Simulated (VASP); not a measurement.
# Ag in VASP: further runs, part 2 of 2

VASP 6.6.1.

## (4) Single point, r2SCAN (strain -0.080 along x and y, -0.040 along z)

POSCAR

```
Ag
1.0
    0.0000000000      1.8796520000      1.9613760000
    1.8796520000      0.0000000000      1.9613760000
    1.8796520000      1.8796520000      0.0000000000
Ag
1
Direct
    0.0000000000      0.0000000000      0.0000000000
```

INCAR.step1

```
ALGO = Normal
EDIFF = 1E-4
ENCUT = 520
GGA = PE
ISMEAR = 0
LASPH = True
LCHARG = False
LREAL = False
LWAVE = True
NBANDS = 12
NELM = 60
PREC = Accurate
SIGMA = 0.15
```

INCAR.step2

```
ALGO = Normal
EDIFF = 1E-6
ENCUT = 520
ISIF = 2
ISMEAR = 0
ISTART = 1
LASPH = True
LCHARG = False
LMIXTAU = True
LREAL = False
LWAVE = False
METAGGA = R2SCAN
NBANDS = 12
NELM = 60
PREC = Accurate
SIGMA = 0.15
```

KPOINTS

```
k-points
0
Gamma
  20 20 20
```

Potentials or basis: VASP PAW PBE potentials, release 64 (Ag).

Command:

```sh
> cat potpaw_PBE.64/Ag/POTCAR > POTCAR
> cp INCAR.step1 INCAR
> mpirun -np 1 vasp_std > vasp.out
> cp INCAR.step2 INCAR
> mpirun -np 1 vasp_std > vasp.out
```

OUTCAR:

```text
EDIFF = 1E-6
   ENCUT = 520
   ISIF = 2
   ISMEAR = 0
   ISTART = 1
   LASPH = True
   LREAL = False
   METAGGA = R2SCAN
   NELM = 60
   PREC = Accurate

 ion  position               nearest neighbor table
   1  0.000  0.000  0.000-

  LATTYP: Found a body centered tetragonal cell.
 ALAT       =     2.6582293509
 C/A-ratio  =     1.4757011086

  Lattice vectors:

 A1 = (  -1.8796520000,   0.0000000000,   1.9613760000)
[... 539 lines left out ...]
     11      37.8051      0.00000
     12      38.7884      0.00000

 [... further k-points ...]

------------------------ aborting loop because EDIFF is reached ----------------------------------------

  FORCE on cell =-STRESS in cart. coord.  units (eV):
  Direction    XX          YY          ZZ          XY          YZ          ZX
  --------------------------------------------------------------------------------------
  -------------------------------------------------------------------------------------
  Total        3.8973857      3.8973857      3.5648807      0.0000000      0.0000000      0.0000000
  in kB      450.5450379    450.5450379    412.1068400      0.0000000      0.0000000      0.0000000
  external PRESSURE =     437.7323053 kB  Pullay stress =       0.0000000 kB

 VOLUME and BASIS-vectors are now :
 -----------------------------------------------------------------------------
  energy-cutoff  :      520.00
  volume of cell :       13.86
      direct lattice vectors                 reciprocal lattice vectors
     0.000000000  1.879652000  1.961376000    -0.266006686  0.266006686  0.254923074
     1.879652000  0.000000000  1.961376000     0.266006686 -0.266006686  0.254923074
     1.879652000  1.879652000  0.000000000     0.266006686  0.266006686 -0.254923074

 POSITION                                       TOTAL-FORCE (eV/Angst)
 -----------------------------------------------------------------------------------
      0.00000      0.00000      0.00000        -0.000000      0.000000      0.000000
 -----------------------------------------------------------------------------------
    total drift:                                0.000000      0.000000      0.000000

  FREE ENERGIE OF THE ION-ELECTRON SYSTEM (eV)
  ---------------------------------------------------
  free  energy   TOTEN  =       -20.9872198771 eV

  energy  without entropy=      -20.9848620289  energy(sigma->0) =      -20.98604095
```

OSZICAR.step1:

```text
N       E                     dE             d eps       ncg     rms          rms(c)
DAV:   1     0.535481904232E+02    0.53548E+02   -0.56547E+03 15536   0.857E+02
DAV:   2    -0.174154843516E+01   -0.55290E+02   -0.52687E+02 18124   0.205E+02
DAV:   3    -0.257336432479E+01   -0.83182E+00   -0.83126E+00 18032   0.257E+01
DAV:   4    -0.257570034568E+01   -0.23360E-02   -0.23359E-02 17976   0.144E+00
DAV:   5    -0.257571492029E+01   -0.14575E-04   -0.14575E-04 17632   0.100E-01    0.955E+00
DAV:   6    -0.230291407761E+01    0.27280E+00   -0.80691E-01 17648   0.853E+00    0.564E+00
DAV:   7    -0.227958131864E+01    0.23333E-01   -0.37373E-02 18292   0.183E+00    0.261E+00
DAV:   8    -0.227463698654E+01    0.49443E-02   -0.13642E-03 17556   0.344E-01    0.163E-01
DAV:   9    -0.227464282980E+01   -0.58433E-05   -0.65732E-06 10900   0.251E-02
   1 F= -.22746428E+01 E0= -.22734158E+01  d E =-.245406E-02
```

Run time: 3.5 min. Hardware: 1 thread of Intel Xeon Platinum 8488C (Sapphire Rapids), shared host; peak memory 0.22 GiB.

Results:

| Item | Value |
| --- | --- |
| Free energy | -20.9872 eV |
| Pressure | 43.8 GPa |
| Band gap on the k mesh | zero (an odd number of electrons rules out a gap without spin polarisation) |

Stress tensor (GPa, compression positive):
```
45.05  0.00  0.00
 0.00 45.05  0.00
 0.00  0.00 41.21
```

Caveat: the cell differs from its parent crystal (strain -0.080 along x and y, -0.040 along z); the cell stands under pressure; the PAW data sets were made with another functional, which shifts forces and pressure a little.

## (5) Single point, r2SCAN (strain -0.080 along x and y, +0.000 along z)

POSCAR

```
Ag
1.0
    0.0000000000      1.8796520000      2.0431000000
    1.8796520000      0.0000000000      2.0431000000
    1.8796520000      1.8796520000      0.0000000000
Ag
1
Direct
    0.0000000000      0.0000000000      0.0000000000
```

INCAR.step1

```
SYSTEM = Ag
ALGO = Normal ; EDIFF = 1E-4
ENCUT = 520 ; GGA = PE
ISMEAR = 0 ; LASPH = .TRUE.
LCHARG = .FALSE. ; LREAL = .FALSE.
LWAVE = .TRUE. ; NBANDS = 12
NELM = 80 ; PREC = Accurate
SIGMA = 0.15
```

INCAR.step2

```
SYSTEM = Ag
ALGO = Normal ; EDIFF = 1E-6
ENCUT = 520 ; ISIF = 2
ISMEAR = 0 ; ISTART = 1
LASPH = .TRUE. ; LCHARG = .TRUE.
LELF = .TRUE. ; LMIXTAU = .TRUE.
LREAL = .FALSE. ; LVHAR = .TRUE.
LWAVE = .FALSE. ; METAGGA = R2SCAN
NBANDS = 12 ; NELM = 80
PREC = Accurate ; SIGMA = 0.15
```

KPOINTS

```
k-points
0
G
  20 20 20
  0 0 0
```

Command:

```sh
> cat potpaw_PBE.64/Ag/POTCAR > POTCAR
> cp INCAR.step1 INCAR
> mpirun -np 1 vasp_std > vasp.out
> cp INCAR.step2 INCAR
> mpirun -np 1 vasp_std > vasp.out
```

It took 3.3 min on 1 thread of Intel Xeon Platinum 8488C (Sapphire Rapids), shared host; peak memory 0.23 GiB.

It converged, with:

```yaml
Free_energy: -21.1095 eV
Pressure: 32.2 GPa
Band_gap_on_the_k_mesh: zero (an odd number of electrons rules out a gap without spin polarisation)
```

Stress tensor (GPa, compression positive):
```
34.81  0.00  0.00
 0.00 34.81  0.00
 0.00  0.00 27.01
```

Levels at points of the mesh, in eV from the Fermi level:
| k point | band 3 | band 4 | band 5 | band 6 | band 7 | band 8 | band 9 | band 10 |
| --- | --- | --- | --- | --- | --- | --- | --- | --- |
| (0.00, 0.00, 0.00) | -5.67 | -5.67 | -4.94 | -4.17 | 16.99 | 20.48 | 22.28 | 22.28 |
| (0.50, 0.00, 0.00) | -5.65 | -3.58 | -3.30 | -0.90 | 4.75 | 15.77 | 19.85 | 21.45 |
| (0.50, 0.50, 0.00) | -3.44 | -3.19 | -3.19 | 0.43 | 6.84 | 13.14 | 13.14 | 20.90 |
| (0.50, 0.00, 0.50) | -3.53 | -3.44 | -2.84 | 2.10 | 9.16 | 11.33 | 11.68 | 19.34 |

Caveat: the cell differs from its parent crystal (strain -0.080 along x and y, +0.000 along z); the stress differs along the axes, from 27 to 35 GPa; the PAW data sets were made with another functional, which shifts forces and pressure a little.

## (6) Summary

| cell | gap on the mesh (eV) | pressure (GPa) |
| --- | --- | --- |
| a = 3.005 Å, angles 60.0°, 1 atom | none | -8.0 |
| a = 3.121 Å, angles 60.0°, 1 atom | none | -12.1 |
| a = 2.717, b = 2.717, c = 2.658 Å, angles 60.7, 60.7, 58.6°, 1 atom | none | 43.8 |
| a = 2.776, b = 2.776, c = 2.658 Å, angles 61.4, 61.4, 57.2°, 1 atom | none | 32.2 |

Alike in all rows: task single point; level r2SCAN; potentials or basis VASP PAW PBE potentials, release 64 (Ag); no spin polarisation; k mesh 20 × 20 × 20; cutoff (eV) 520; smearing gaussian 0.15 eV.

Caveats: the PAW data sets were made with another functional, which shifts forces and pressure a little; the cell stands under tension (at least some runs); the cell stands under pressure (at least some runs); the stress differs along the axes, from 27 to 35 GPa (at least some runs).

Absolute energies hang on the potentials; compare differences alone.
